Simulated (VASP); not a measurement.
Runs of VASP 6.6.1 on Fe. The structure is that of space group Fd-3m (No. 227), or close to it. The cells are those of the table. 

```tsv
task	cell	k mesh	gap on the mesh (eV)	pressure (GPa)	relaxed volume (Å³/atom)
single point	a = 3.397 Å, angles 60.0°, 2 atoms	20 × 20 × 20	none	-1.8	-
single point	a = 3.397 Å, angles 60.0°, 2 atoms	6 × 6 × 6	none	-1.7	-
relaxation of cell and atoms	relaxed from a = 3.397 Å, angles 60.0°, 2 atoms	20 × 20 × 20	none	0.0	(a)
relaxation of cell and atoms	relaxed from a = 3.360 Å, angles 60.0°, 2 atoms	6 × 6 × 6	none	0.0	13.72
```

Alike in all rows: level PBEsol; potentials or basis VASP PAW PBE potentials, release 64 (Fe); no spin polarisation; cutoff (eV) 600; smearing gaussian 0.1 eV.

**Question.** Estimate the missing entries.

**Answer.** (a) 13.71.

Caveats: some runs use coarse meshes; the PAW data sets were made with another functional, which shifts forces and pressure a little; the run has no spin polarisation.

A gap of «none» marks levels without a gap at the run's occupations.

Timing: 4 timed runs behind this (inputs of 2 atoms) took 10 s to 1.7 min of wall time each, on one MPI rank of Intel Xeon Platinum 8488C (Sapphire Rapids) or Intel Xeon Platinum 8559C (Emerald Rapids). The hosts were shared with other jobs.
